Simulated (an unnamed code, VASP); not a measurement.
One calculation of P, two programs

```
CELL_PARAMETERS angstrom
3.39988 0.00000 0.00000
0.00000 3.39988 0.00000
0.00000 0.00000 1.96006
ATOMIC_POSITIONS crystal
P 0.00000 0.00000 0.00000
```

Alike in both runs: task relaxation of cell and atoms; functional PBE; k mesh 6 × 6 × 8; occupations gaussian, width 0.1 eV; no spin polarisation.

|  | VASP | unnamed code |
| --- | --- | --- |
| version | VASP 6.6.1 | unnamed code |
| potentials or method | VASP PAW PBE potentials, release 64 (P), cutoff 600 eV | scalar-relativistic, plane waves, PAW |
| valence electrons in the cell | 5 | 5 |

The unnamed code gave:

| Item | Value |
| --- | --- |
| gap on the k mesh at the Fermi level, each at its own relaxed structure (eV) | none |
| relaxed volume (Å³/atom) | 14.62 |
| relaxed length of the cell vector where the two differ most in proportion (Å) | 2.465 |

**Question.** What did VASP give for the same quantities?

**Answer.** gap on the k mesh at the Fermi level, each at its own relaxed structure (eV): none; relaxed volume (Å³/atom): 14.58; relaxed length of the cell vector where the two differ most in proportion (Å): 2.461.

A gap of «none» marks a metal or a gap that the smearing closes.

The k mesh is coarse, so the values compare programs but aren't converged. Noted on VASP's run: the volume moved by over 15 %.

Run times:

- unnamed code: 13 s of wall time on 1 thread of an Arm Neoverse V1, started by `dft run input.yaml --threads 1 --pin off --max-ram 2048MiB --backend cpu --events-out ev --progress --plain --runs-dir out`.

Each time is that of a single run on a shared host, so it is rough. The unnamed code's time covers its whole relaxation, of 15 steps. The unnamed code was a development build.
